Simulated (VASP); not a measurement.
Wanted: the native input for a VASP 6.6.1 run.

| Quantity | Value |
| --- | --- |
| Task | single point |
| Functional | PBEsol |
| Potentials or basis | VASP PAW PBE potentials, release 64 (Ga_d, N, P) |
| Cutoff | 600 eV |
| k mesh | 6 × 6 × 6 |
| Occupations | gaussian, width 0.1 eV |
| Spin | no spin polarisation |
| Dipole correction | no |
| Further INCAR settings | ALGO = Normal; EDIFF = 1e-06; NBANDS = 46 |

The structure of Ga2PN lies in POSCAR:

```
Ga2PN
1.0
   -0.0000005296      2.4835424407      2.4835417251
    2.4835424407     -0.0000005296      2.4835417251
   10.0164864355     10.0164864355     -0.0823189994
Ga N P
4 2 2
Direct
   -0.0447435333     -0.0447435333      0.0335576381
    0.0018499680      0.0018499680      0.2486126809
    0.0487969770      0.0487969770      0.4634022176
    0.0029679712      0.0029679712      0.7477741014
    0.2252617810      0.2252617810      0.0810534654
    0.2723545532      0.2723545532      0.2957338622
    0.2686134767      0.2686134767      0.5485399588
    0.2248988062      0.2248988062      0.8313260756
```

These files were run (other wordings do the same):

INCAR

```
  PREC = Accurate
  ENCUT = 600
  EDIFF = 1E-6
  ISMEAR = 0
  SIGMA = 0.1
  LREAL = F
  LASPH = T
  NELM = 120
  ALGO = Normal
  ISIF = 2
  LWAVE = F
  LCHARG = T
  GGA = PS
  LELF = T
  LVHAR = T
  NBANDS = 46
  GGA_COMPAT = F
```

KPOINTS

```
Automatic mesh
0
Gamma
  6 6 6
```

Potentials or basis: VASP PAW PBE potentials, release 64 (Ga_d, N, P).

Launch:

```console
$ cat potpaw_PBE.64/Ga_d/POTCAR potpaw_PBE.64/N/POTCAR potpaw_PBE.64/P/POTCAR > POTCAR
$ mpirun -np 1 vasp_std > vasp.out
```

Results of the run:

| Property | Result |
| --- | --- |
| Pressure | -0.2 GPa |
| Largest force | 0.065 eV/Å |
| Band gap on the k mesh | zero (bands 36 and 37 overlap by 0.02 eV) |

Caveat: semilocal functionals underestimate gaps, and a narrow one can read as zero; the PAW data sets were made with another functional, which shifts forces and pressure a little.

Wall time 7.7 min on 1 thread of Intel Xeon 8481C (shared host), peak memory 0.4 GiB.
